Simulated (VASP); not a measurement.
Input of a VASP 6.6.1 run:

The input INCAR:

```
SYSTEM = AlGa
PREC = Accurate
ENCUT = 520
EDIFF = 1E-7
ISMEAR = 0
SIGMA = 0.1
LREAL = .False.
LASPH = .True.
NELM = 100
ALGO = Normal
ISIF = 2
LWAVE = .False.
LCHARG = .True.
GGA = PE
LELF = .True.
LVHAR = .True.
NBANDS = 15
```

The input KPOINTS:

```
regular mesh
0
Gamma
  6 6 6
  0 0 0
```

Contents of POSCAR:

```
AlGa
1.0
    1.5541974700      0.8973163300      4.2118379700
   -1.5541974700      0.8973163300      4.2118379700
    0.0000000000     -1.7946326500      4.2118379700
Al Ga
1 1
Direct
    0.0000000000      0.0000000000      0.0000000000
    0.5000000000      0.5000000000      0.5000000000
```

Potentials or basis: VASP PAW PBE potentials, release 64 (Al, Ga_d).

Command:

```bash
$ cat potpaw_PBE.64/Al/POTCAR potpaw_PBE.64/Ga_d/POTCAR > POTCAR
$ mpirun -np 1 vasp_std > vasp.out
```

Q: Predict the pressure.

A: 1.9 GPa.

Q: Estimate the band gap on the k mesh.

A: Zero (bands 8 and 9 overlap by 8.83 eV).

Stress tensor (GPa, compression positive):
```
-1.29  0.00  0.00
 0.00 -1.29  0.00
 0.00  0.00  8.22
```

Caveat: the k points lie up to 0.40 Å⁻¹ apart, too coarse for converged energies and pressures of a metal.

The PBE single point behind this (2 atoms in its input) took 20 s of wall time on one MPI rank of Intel Xeon Platinum 8259CL (Skylake/Cascade Lake). The host was shared, so the time is rough.
